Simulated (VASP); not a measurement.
Write the native input for VASP 6.6.1 that does the following.

```yaml
Task: single point
Functional: r2SCAN
Potentials_or_basis: VASP PAW PBE potentials, release 64 (Ac, C)
Cutoff: 520 eV
k_mesh: 12 × 12 × 12
Occupations: gaussian, width 0.05 eV
Spin: no spin polarisation
Dipole_correction: no
Further_INCAR_settings: ALGO = Normal; EDIFF = 1e-06; NBANDS = 16
```

AcC2:

```
Ac C
1.0
    -2.04912    2.04912    3.39868
     2.04912   -2.04912    3.39868
     2.04912    2.04912   -3.39868
Ac C
1 2
Direct
  0.00000 0.00000 0.00000
  0.40521 0.40521 0.00000
  0.59479 0.59479 0.00000
```

The input as run:

POSCAR

```
AcC2
1.0
   -2.0491230781      2.0491230781      3.3986845943
    2.0491230781     -2.0491230781      3.3986845943
    2.0491230781      2.0491230781     -3.3986845943
Ac C
1 2
Direct
    0.0000000000      0.0000000000      0.0000000000
    0.4052077519      0.4052077519      0.0000000000
    0.5947922481      0.5947922481      0.0000000000
```

INCAR.step1

```
SYSTEM = AcC2
PREC = Accurate
ENCUT = 520
ISMEAR = 0
SIGMA = 0.05
LREAL = .FALSE.
LASPH = .TRUE.
NELM = 100
NBANDS = 16
GGA = PE
ALGO = Normal
EDIFF = 1E-4
LWAVE = .TRUE.
LCHARG = .FALSE.
```

INCAR.step2

```
SYSTEM = AcC2
PREC = Accurate
ENCUT = 520
EDIFF = 1E-6
ISMEAR = 0
SIGMA = 0.05
LREAL = .FALSE.
LASPH = .TRUE.
NELM = 100
ALGO = Normal
ISIF = 2
LWAVE = .FALSE.
LCHARG = .TRUE.
METAGGA = R2SCAN
LMIXTAU = .TRUE.
LELF = .TRUE.
LVHAR = .TRUE.
NBANDS = 16
ISTART = 1
```

KPOINTS

```
Automatic mesh
0
G
  12 12 12
  0 0 0
```

Potentials or basis: VASP PAW PBE potentials, release 64 (Ac, C).

The run is started by

```console
$ cat potpaw_PBE.64/Ac/POTCAR potpaw_PBE.64/C/POTCAR > POTCAR
$ cp INCAR.step1 INCAR
$ mpirun -np 1 vasp_std > vasp.out
$ cp INCAR.step2 INCAR
$ mpirun -np 1 vasp_std > vasp.out
```

It gave:

```yaml
Pressure: 0.1 GPa
Largest_force: 0.174 eV/Å
Band_gap_on_the_k_mesh: zero (an odd number of electrons rules out a gap without spin polarisation)
```

Caveat: the PAW data sets were made with another functional, which shifts forces and pressure a little; spin-orbit coupling is left out, which moves the levels of the heavy elements; an odd number of electrons without spin polarisation forces a metal; a magnetic or distorted state may lie lower.

Wall time 11 min on 1 thread of Intel(R) Xeon(R) Platinum 8259CL CPU @ 2.50GHz (Skylake/Cascade Lake), on a shared host, peak memory 0.36 GiB.
